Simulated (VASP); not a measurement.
Wanted: the native input for a VASP 6.6.1 run.

| Quantity | Value |
| --- | --- |
| Task | single point |
| Functional | PBE |
| Potentials or basis | VASP PAW PBE potentials, release 64 (Cs_sv, Cl) |
| Cutoff | 500 eV |
| k mesh | 6 × 6 × 6 |
| Occupations | gaussian, width 0.02 eV |
| Spin | no spin polarisation |
| Dipole correction | no |
| Further INCAR settings | ALGO = Normal; EDIFF = 1e-06; NBANDS = 15 |

The structure of CsCl lies in POSCAR:

```
CsCl
1.0
    0.0000000000      3.5100000000      3.5100000000
    3.5100000000      0.0000000000      3.5100000000
    3.5100000000      3.5100000000      0.0000000000
Cs Cl
1 1
Direct
    0.0000000000      0.0000000000      0.0000000000
    0.5128205128      0.5128205128      0.4871794872
```

This cell differs from its parent crystal: one atom moved.

These files were run (other wordings do the same):

INCAR

```
SYSTEM = CsCl
PREC     = Accurate       ! precision mode
ENCUT    = 500            ! plane-wave cutoff, eV
EDIFF    = 1E-6           ! SCF threshold, eV
ISMEAR   = 0              ! smearing method
SIGMA    = 0.02           ! smearing width, eV
LREAL    = .FALSE.        ! projectors in reciprocal space
LASPH    = .TRUE.         ! aspherical terms in the spheres
NELM     = 120            ! most SCF steps
ALGO     = Normal         ! electronic algorithm
ISIF     = 2              ! what is computed and relaxed
LWAVE    = .FALSE.        ! write WAVECAR
LCHARG   = .FALSE.        ! write CHGCAR
GGA      = PE             ! functional
NBANDS   = 15             ! bands
GGA_COMPAT= .FALSE.
```

KPOINTS

```
regular mesh
0
G
  6 6 6
  0 0 0
```

Potentials or basis: VASP PAW PBE potentials, release 64 (Cs_sv, Cl).

The run is started by

```sh
$ cat potpaw_PBE.64/Cs_sv/POTCAR potpaw_PBE.64/Cl/POTCAR > POTCAR
$ mpirun -np 1 vasp_std > vasp.out
```

Results of the run:

```yaml
Pressure: 0.4 GPa
Largest_force: 0.083 eV/Å
Band_gap_on_the_k_mesh: 4.90 eV (least direct gap 4.91 eV)
```

Caveat: the cell differs from its parent crystal (one atom moved); spin-orbit coupling is left out, which moves the levels of the heavy elements.

Run time: 52 s on 1 thread of Intel Xeon 8259CL, with other jobs on the host, peak memory 0.18 GiB.
